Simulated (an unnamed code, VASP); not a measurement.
# One calculation of AlH6, two programs

```
Al H
1.0
     3.71542    0.00000    0.00000
    -1.85771    3.21765    0.00000
     0.00000    0.00000    4.82659
Al H
1 6
Cartesian
  0.0000 0.0000 0.0000
  0.0000 2.1451 2.4133
  1.8577 1.0725 2.4133
  1.8577 0.0000 0.0000
  -0.9289 1.6088 0.0000
  0.9289 1.6088 0.0000
  0.0000 0.0000 2.4133
```

Alike in both runs: task relaxation of cell and atoms; functional PBE; k mesh 6 × 6 × 4; occupations gaussian, width 0.1 eV; no spin polarisation.

|  | VASP | unnamed code |
| --- | --- | --- |
| version | VASP 6.6.1 | unnamed code |
| potentials or method | VASP PAW PBE potentials, release 64 (Al, H), cutoff 600 eV | scalar-relativistic, plane waves, PAW |
| valence electrons in the cell | 9 | 9 |

|  | VASP | unnamed code | unnamed code less VASP |
| --- | --- | --- | --- |
| gap on the k mesh at the Fermi level, each at its own relaxed structure (eV) | none | none | - |
| relaxed volume (Å³/atom) | 5.85 | 5.91 | +0.061 |
| relaxed cell length with the largest relative difference (Å) | 3.698 | 3.727 | +0.0293 |

A gap of «none» marks a metal or a gap that the smearing closes.

Noted on VASP's run: the volume moved by over 15 %.

Time and hardware:

- unnamed code: 11 s of wall time on 1 thread of an Arm Neoverse V2, started by `dft run input.yaml --threads 1 --pin off --max-ram 2560MiB --backend cpu --events-out ev --progress --plain --runs-dir out`.

Each time is that of a single run on a shared host, so it is rough. The unnamed code's time covers its whole relaxation, of 10 steps. The unnamed code was a development build.
